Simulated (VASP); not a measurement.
Set up this calculation in VASP 6.6.1, as the native input.

```
Task                   : single point
Functional             : PBE
Potentials or basis    : VASP PAW PBE potentials, release 64 (Ru_pv)
Cutoff                 : 520 eV
k mesh                 : 18 × 18 × 10
Occupations            : gaussian, width 0.15 eV
Spin                   : no spin polarisation
Dipole correction      : no
Further INCAR settings : ALGO = Fast; EDIFF = 1e-06; NBANDS = 21
```

The structure of Ru lies in POSCAR:

```
Ru
1.0
    2.9102000000      0.0000000000      0.0000000000
   -1.4551000000      2.5203071301      0.0000000000
    0.0000000000      0.0000000000      4.4685000000
Ru
2
Direct
    0.3333333333      0.6666666667      0.2500000000
    0.6666666667      0.3333333333      0.7500000000
```

These files were run (other wordings do the same):

INCAR

```
PREC = Accurate ; ENCUT = 520
EDIFF = 1E-6 ; ISMEAR = 0
SIGMA = 0.15 ; LREAL = False
LASPH = True ; NELM = 80
ALGO = Fast ; ISIF = 2
LWAVE = False ; LCHARG = False
GGA = PE ; NBANDS = 21
```

KPOINTS

```
regular mesh
0
Gamma
  18 18 10
```

Potentials or basis: VASP PAW PBE potentials, release 64 (Ru_pv).

The run is started by

```sh
$ cat potpaw_PBE.64/Ru_pv/POTCAR > POTCAR
$ mpirun -np 1 vasp_std > vasp.out
```

It gave:

* Pressure: -34.9 GPa
* Band gap on the k mesh: zero (bands 14 and 15 overlap by 2.35 eV)

Caveat: the cell stands under tension.

Run time: 45 s on 1 thread of Intel(R) Xeon(R) 6975P-C (Granite Rapids), on a shared host, peak memory 0.24 GiB.
